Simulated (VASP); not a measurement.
# Rh in VASP: single point with r2SCAN

Aim: the single point of Rh with r2SCAN.

Everything below comes from runs of VASP 6.6.1. Logs are shortened: lines on timing, memory, paths and dates and some standing lists are left out, and cuts for length are marked.

## (1) The cell of the first run

The cell holds a sublattice, 1 atom: a = 2.977 Å, b = 2.977 Å, c = 2.977 Å, α = 90.00°, β = 90.00°, γ = 90.00°.

## (2) Single point, r2SCAN

Contents of POSCAR:

```
Rh
1.0
    2.9773224700      0.0000000000      0.0000000000
    0.0000000000      2.9773224700      0.0000000000
    0.0000000000      0.0000000000      2.9773224700
Rh
1
Direct
    0.5000000000      0.5000000000      0.5000000000
```

Contents of INCAR.step1:

```
SYSTEM = Rh
ALGO = Normal
EDIFF = 1E-5
ENCUT = 440
GGA = PE
GGA_COMPAT = .False.
ISMEAR = 0
LASPH = .True.
LCHARG = .False.
LREAL = .False.
LWAVE = .True.
NBANDS = 14
NELM = 120
PREC = Accurate
SIGMA = 0.1
```

Contents of INCAR.step2:

```
SYSTEM = Rh
ALGO = Normal
EDIFF = 1E-6
ENCUT = 440
GGA_COMPAT = .False.
ISIF = 2
ISMEAR = 0
ISTART = 1
LASPH = .True.
LCHARG = .False.
LMIXTAU = .True.
LREAL = .False.
LWAVE = .False.
METAGGA = R2SCAN
NBANDS = 14
NELM = 120
PREC = Accurate
SIGMA = 0.1
```

Contents of KPOINTS:

```
k-points
0
Gamma
  12 12 12
  0 0 0
```

Potentials or basis: VASP PAW PBE potentials, release 64 (Rh_pv).

Run with:

```sh
$ cat potpaw_PBE.64/Rh_pv/POTCAR > POTCAR
$ cp INCAR.step1 INCAR
$ mpirun -np 1 vasp_std > vasp.out
$ cp INCAR.step2 INCAR
$ mpirun -np 1 vasp_std > vasp.out
```

OUTCAR:

```text
SYSTEM = Rh
   EDIFF = 1E-6
   ENCUT = 440
   ISIF = 2
   ISMEAR = 0
   ISTART = 1
   LASPH = .True.
   LREAL = .False.
   METAGGA = R2SCAN
   NELM = 120
   PREC = Accurate

 ion  position               nearest neighbor table
   1  0.500  0.500  0.500-

  LATTYP: Found a simple cubic cell.
 ALAT       =     2.9773224700

  Lattice vectors:

 A1 = (   2.9773224700,   0.0000000000,   0.0000000000)
 A2 = (   0.0000000000,   2.9773224700,   0.0000000000)
 A3 = (   0.0000000000,   0.0000000000,   2.9773224700)

Analysis of symmetry for initial positions (statically):
=====================================================================
 Subroutine PRICEL returns:
 Original cell was already a primitive cell.

 Routine SETGRP: Setting up the symmetry group for a
 simple cubic supercell.

 Subroutine GETGRP returns: Found 48 space group operations
 (whereof 48 operations were pure point group operations)
 out of a pool of 48 trial point group operations.

The static configuration has the point symmetry O_h .

Analysis of symmetry for dynamics (positions and initial velocities):
=====================================================================
 Subroutine PRICEL returns:
 Original cell was already a primitive cell.

 Routine SETGRP: Setting up the symmetry group for a
 simple cubic supercell.

 Subroutine GETGRP returns: Found 48 space group operations
 (whereof 48 operations were pure point group operations)
 out of a pool of 48 trial point group operations.

The dynamic configuration has the point symmetry O_h .

 Subroutine INISYM returns: Found 48 space group operations
 (whereof 48 operations are pure point group operations),
 and found     1 'primitive' translations

----------------------------------------------------------------------------------------

                                     Primitive cell

  volume of cell :      26.3923

  direct lattice vectors                    reciprocal lattice vectors
     2.977322470  0.000000000  0.000000000     0.335872251  0.000000000  0.000000000
     0.000000000  2.977322470  0.000000000     0.000000000  0.335872251  0.000000000
     0.000000000  0.000000000  2.977322470     0.000000000  0.000000000  0.335872251

  length of vectors
     2.977322470  2.977322470  2.977322470     0.335872251  0.335872251  0.335872251

  position of ions in fractional coordinates (direct lattice)
     0.500000000  0.500000000  0.500000000

  ion indices of the primitive-cell ions
   primitive index   ion index
                 1           1

----------------------------------------------------------------------------------------
[... 82 lines left out ...]
   NUPDOWN=      -1.0000    fix difference up-down
   EMIN   =  10.00;   EMAX   =-10.00  energy-range for DOS
   EFERMI =   0.00;   METHOD = LEGACY
   ISMEAR =     0;   SIGMA  =   0.10  broadening in eV -4-tet -1-fermi 0-gaus
   EFERMI_NEDOS =   21; number of points for ismear=-14 and -15
   IALGO  =     38    algorithm
   IMIX   =      4    mixing-type and parameters
     AMIX     =   0.40;   BMIX     =  1.00
     AMIX_MAG =   1.60;   BMIX_MAG =  1.00
  volume/ion in A,a.u.               =      26.39       178.10
  Fermi-wavevector in a.u.,A,eV,Ry     =   1.356061  2.562585 25.019790  1.838903
  Thomas-Fermi vector in A             =   2.483096
   LORBIT       =      0    0 simple, 1 ext, 2 COOP (PROOUT), +10 PAW based schemes
   METAGGA = R2SCAN    functional components
   LHFCALC =     F    Hartree Fock is set to
   AEXX    =    0.0000 exact exchange contribution
   IVDW    =     0    specifies the selected vdW correction
   LEPSILON=     F    determine dielectric tensor
   LRPA    =     F    only Hartree local field effects (RPA)
 non-spin polarized calculation
 Gauss-broadening in eV      SIGMA  =   0.10
  energy-cutoff  :      440.00
  volume of cell :       26.39
 maximum number of plane-waves:       568
   NGX = 11   NGY = 11   NGZ = 11

 number of electron      14.9999988 magnetization

 Free energy of the ion-electron system (eV)
  ---------------------------------------------------
  ext. energy  EPLUGINS =         0.00000000
  ---------------------------------------------------
  free energy    TOTEN  =       -21.82116410 eV

  energy without entropy =      -21.80190503  energy(sigma->0) =      -21.81153456

 E-fermi :   3.2775     XC(G=0): -10.6067

 val. band max:        3.2752031154   @ k =   0.2500   0.2500   0.0833
 cond. band min:       3.2941172583   @ k =   0.3333   0.1667   0.0833
 fundamental gap:      0.0189141428
 Fermi energy:         3.2775009050

 k-point     1 :       0.0000    0.0000    0.0000
  band No.  band energies     occupation
      1     -43.4386      2.00000
      2     -43.4386      2.00000
      3     -43.4386      2.00000
      4      -0.7444      2.00000
      5       0.7195      2.00000
      6       0.7195      2.00000
      7       3.5565      0.00008
      8       3.5565      0.00008
      9       3.5565      0.00008
     10      17.1871      0.00000
     11      17.1871      0.00000
     12      17.1871      0.00000
     13      21.9841      0.00000
     14      22.1008      0.00000
[... 377 lines left out ...]
      1     -43.5587      2.00000
      2     -43.5314      2.00000
      3     -43.4210      2.00000
      4       1.0519      2.00000
      5       1.2428      2.00000
      6       2.7938      2.00000
      7       2.9747      1.99998
      8       3.2192      1.59022
      9       5.7792      0.00000
     10       9.1138      0.00000
     11      13.4384      0.00000
     12      16.3608      0.00000
     13      22.4412      0.00000
     14      22.5353      0.00000

 [... further k-points ...]

------------------------ aborting loop because EDIFF is reached ----------------------------------------

  FORCE on cell =-STRESS in cart. coord.  units (eV):
  Direction    XX          YY          ZZ          XY          YZ          ZX
  --------------------------------------------------------------------------------------
  -------------------------------------------------------------------------------------
  Total       -4.4857440     -4.4857440     -4.4857440      0.0000000     -0.0000000     -0.0000000
  in kB     -272.3124158   -272.3124158   -272.3124158      0.0000000     -0.0000000     -0.0000000
  external PRESSURE =    -272.3124158 kB  Pullay stress =       0.0000000 kB

 VOLUME and BASIS-vectors are now :
 -----------------------------------------------------------------------------
  energy-cutoff  :      440.00
  volume of cell :       26.39
      direct lattice vectors                 reciprocal lattice vectors
     2.977322470  0.000000000  0.000000000     0.335872251  0.000000000  0.000000000
     0.000000000  2.977322470  0.000000000     0.000000000  0.335872251  0.000000000
     0.000000000  0.000000000  2.977322470     0.000000000  0.000000000  0.335872251

 POSITION                                       TOTAL-FORCE (eV/Angst)
 -----------------------------------------------------------------------------------
      1.48866      1.48866      1.48866         0.000000      0.000000      0.000000
 -----------------------------------------------------------------------------------
    total drift:                               -0.000000      0.000000     -0.000000

  FREE ENERGIE OF THE ION-ELECTRON SYSTEM (eV)
  ---------------------------------------------------
  free  energy   TOTEN  =       -21.8211641016 eV

  energy  without entropy=      -21.8019050276  energy(sigma->0) =      -21.81153456
```

OUTCAR.step1:

```text
SYSTEM = Rh
   EDIFF = 1E-5
   ENCUT = 440
   GGA = PE
   ISMEAR = 0
   LASPH = .True.
[... 625 lines left out ...]
 -----------------------------------------------------------------------------------
      1.48866      1.48866      1.48866         0.000000      0.000000      0.000000
 -----------------------------------------------------------------------------------
    total drift:                               -0.000000      0.000000     -0.000000

  FREE ENERGIE OF THE ION-ELECTRON SYSTEM (eV)
  ---------------------------------------------------
  free  energy   TOTEN  =        -5.1569997212 eV

  energy  without entropy=       -5.1368888426  energy(sigma->0) =       -5.14694428
```

OSZICAR.step1:

```text
N       E                     dE             d eps       ncg     rms          rms(c)
DAV:   1     0.105384005466E+03    0.10538E+03   -0.87417E+03  2456   0.927E+02
DAV:   2    -0.383713407565E+01   -0.10922E+03   -0.10338E+03  2592   0.283E+02
DAV:   3    -0.532623085863E+01   -0.14891E+01   -0.14823E+01  2724   0.373E+01
DAV:   4    -0.533667844941E+01   -0.10448E-01   -0.10447E-01  2788   0.323E+00
DAV:   5    -0.533687550268E+01   -0.19705E-03   -0.19705E-03  2790   0.450E-01    0.301E+00
DAV:   6    -0.516150014151E+01    0.17538E+00   -0.55244E-01  2532   0.875E+00    0.119E+00
DAV:   7    -0.515607201705E+01    0.54281E-02   -0.20060E-02  2454   0.176E+00    0.506E-01
DAV:   8    -0.515692060276E+01   -0.84859E-03   -0.14032E-03  2754   0.416E-01    0.634E-02
DAV:   9    -0.515699823115E+01   -0.77628E-04   -0.50708E-05  2862   0.750E-02    0.110E-02
DAV:  10    -0.515699972124E+01   -0.14901E-05   -0.46602E-06  1854   0.202E-02
   1 F= -.51569997E+01 E0= -.51469443E+01  d E =-.201109E-01
```

Wall time 75 s (1 thread of Intel Xeon 8481C, shared host); peak memory 0.14 GiB.

Results:

```yaml
Free_energy: -21.8212 eV
Pressure: -27.2 GPa
Band_gap_on_the_k_mesh: zero (an odd number of electrons rules out a gap without spin polarisation)
```

Caveat: the PAW data sets were made with another functional, which shifts forces and pressure a little.
